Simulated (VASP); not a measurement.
A run of VASP 6.6.1:

File INCAR:

```
SYSTEM = Sb
PREC     = Accurate       ! precision mode
ENCUT    = 500            ! plane-wave cutoff, eV
EDIFF    = 1E-6           ! SCF threshold, eV
ISMEAR   = -1             ! smearing method
SIGMA    = 0.1            ! smearing width, eV
LREAL    = .False.        ! projectors in reciprocal space
LASPH    = .True.         ! aspherical terms in the spheres
NELM     = 120            ! most SCF steps
ALGO     = Normal         ! electronic algorithm
ISIF     = 2              ! what is computed and relaxed
LWAVE    = .False.        ! write WAVECAR
LCHARG   = .True.         ! write CHGCAR
GGA      = PS             ! functional
LELF     = .True.         ! ELF
LVHAR    = .True.       
NBANDS   = 12             ! bands
GGA_COMPAT= .False.
```

KPOINTS

```
Automatic mesh
0
Gamma
  8 8 8
  0 0 0
```

Contents of POSCAR:

```
Sb
1.0
    0.0000000000      3.4398902370      3.4398902370
    3.4398902370      0.0000000000      3.4398902370
    3.4398902370      3.4398902370      0.0000000000
Sb
2
Direct
    0.1250000000      0.1250000000      0.1250000000
    0.8750000000      0.8750000000      0.8750000000
```

Potentials or basis: VASP PAW PBE potentials, release 64 (Sb).

Run with:

```console
$ cat potpaw_PBE.64/Sb/POTCAR > POTCAR
$ mpirun -np 1 vasp_std > vasp.out
```

Hardware: 1 thread of Intel(R) Xeon(R) Processor (Emerald Rapids), on a shared host.

Question: How long does it take, and how much memory?

Answer: Wall time 33 s on 1 thread of Intel(R) Xeon(R) Processor (Emerald Rapids) (shared host), peak memory 0.2 GiB. Counts: scf iterations 11, k points 29.
